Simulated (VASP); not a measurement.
Nb8N:

```xyz
9
Lattice="7.7029 0.0000 0.0000 -3.8514 6.6709 0.0000 0.0000 0.0000 3.1556" Properties=species:S:1:pos:R:3 pbc="T T T"
Nb    4.7257    0.0000    1.5778
Nb    1.4886    2.5783    1.5778
Nb   -2.3628    4.0926    1.5778
Nb    0.0000    4.4472    0.0000
Nb    3.8514    2.2236    0.0000
Nb    2.1337    0.0000    0.0000
Nb    2.7846    4.8230    0.0000
Nb   -1.0668    1.8478    0.0000
N     0.0000    0.0000    1.5778
```

The cell was generated, and may not be a known phase.

```yaml
Program: VASP 6.6.1
Task: relaxation of cell and atoms
Functional: PBE
Potentials_or_basis: VASP PAW PBE potentials, release 64 (Nb_sv, N)
Cutoff: 600 eV
k_mesh: 3 × 3 × 6
Occupations: gaussian, width 0.1 eV
Spin: no spin polarisation
```

At the start: pressure -8.5 GPa; volume 18.02 Å³/atom.

Q: Where does the relaxation end?

A: Over 15 steps the energy falls by 347.4 meV/atom and the volume is 16.80 Å³/atom (-6.7 %); space group P-62m (No. 189, to 0.1 Å) before and after.

Step by step:
| step | energy change (eV) | largest force (eV/Å) | pressure (GPa) | volume (Å³) |
| --- | --- | --- | --- | --- |
| 1 | 0.0000 | 2.8085 | -8.50 | 162.15 |
| 2 | -1.3820 | 3.2791 | 14.30 | 140.70 |
| 3 | -1.3863 | 3.2996 | 13.32 | 141.35 |
| 4 | -2.1932 | 2.0924 | 14.41 | 140.18 |
| 5 | -2.4878 | 0.4194 | 17.00 | 139.04 |
| 6 | -3.0713 | 0.3668 | 3.21 | 148.23 |
| 7 | -3.1020 | 0.3577 | -0.44 | 151.22 |
| 8 | -3.1021 | 0.3583 | -0.15 | 150.97 |
| 9 | -3.1077 | 0.3086 | -0.07 | 150.95 |
| 10 | -3.1188 | 0.1621 | 0.18 | 150.91 |
| 11 | -3.1136 | 0.3697 | 0.78 | 150.82 |
| 12 | -3.1212 | 0.1852 | 0.38 | 150.87 |
| 13 | -3.1244 | 0.1075 | -0.22 | 151.38 |
| 14 | -3.1248 | 0.0694 | -0.53 | 151.64 |
| 15 | -3.1265 | 0.0171 | -0.06 | 151.22 |

Final structure:
```cif
data_structure
_symmetry_space_group_name_H-M 'P 1'
_symmetry_Int_Tables_number 1
_cell_length_a 7.3815
_cell_length_b 7.3815
_cell_length_c 3.2048
_cell_angle_alpha 90.000
_cell_angle_beta 90.000
_cell_angle_gamma 120.000
_cell_volume 151.22
loop_
_atom_site_label
_atom_site_type_symbol
_atom_site_fract_x
_atom_site_fract_y
_atom_site_fract_z
_atom_site_occupancy
Nb1 Nb 0.63735 0.00000 0.50000 1
Nb2 Nb 0.36265 0.36265 0.50000 1
Nb3 Nb 0.00000 0.63735 0.50000 1
Nb4 Nb 0.33333 0.66667 0.00000 1
Nb5 Nb 0.66667 0.33333 0.00000 1
Nb6 Nb 0.23326 0.00000 0.00000 1
Nb7 Nb 0.76674 0.76674 0.00000 1
Nb8 Nb 0.00000 0.23326 0.00000 1
N1 N 0.00000 0.00000 0.50000 1
```

Time and hardware: the PBE cell relaxation behind this (9 atoms in its input) needed 60 min (wall time) on one MPI rank of Intel Xeon Platinum 8375C (Ice Lake). Launch command: `mpirun -np 1 vasp_std > vasp.out`. The host was shared with other jobs, which can slow a run.
